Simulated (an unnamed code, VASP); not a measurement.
# BN in VASP and in the unnamed code

```xyz
4
Lattice="2.3694 0.0000 0.0000 -1.1847 2.0519 0.0000 0.0000 0.0000 6.6487" Properties=species:S:1:pos:R:3 pbc="T T T"
B     0.0000    1.3679    1.6622
B     1.1847    0.6840    4.9865
N     0.0000    1.3679    4.9865
N     1.1847    0.6840    1.6622
```

Alike in both runs: task single point; functional LDA; k mesh 12 × 12 × 4; occupations gaussian, width 0.05 eV; no spin polarisation.

|  | VASP | unnamed code |
| --- | --- | --- |
| version | VASP 6.6.1 | unnamed code |
| potentials or method | VASP PAW LDA potentials, release 64 (B, N), cutoff 520 eV | scalar-relativistic, plane waves, PAW |
| valence electrons in the cell | 16 | 16 |

|  | VASP | unnamed code | unnamed code less VASP |
| --- | --- | --- | --- |
| gap on the k mesh at the Fermi level (eV) | 4.31 | 4.33 | +0.015 |
| least direct gap on the mesh (eV) | 4.90 | 4.90 | +0.006 |

LDA's correlation is that of Perdew and Zunger in VASP and of Perdew and Wang (1992) in the unnamed code.

Cost of the runs:

- unnamed code: 1.2 s of wall time on 1 thread of an Intel Xeon 6975P-C (Granite Rapids), started by `dft run input.yaml --threads 1 --pin off --max-ram 2048MiB --backend cpu --events-out ev --progress --plain --runs-dir out`.

Each run was timed once on a host shared with other jobs, which can slow it. A time includes anything else that the run computed. The unnamed code was a development build. These times show the scale of the cost.
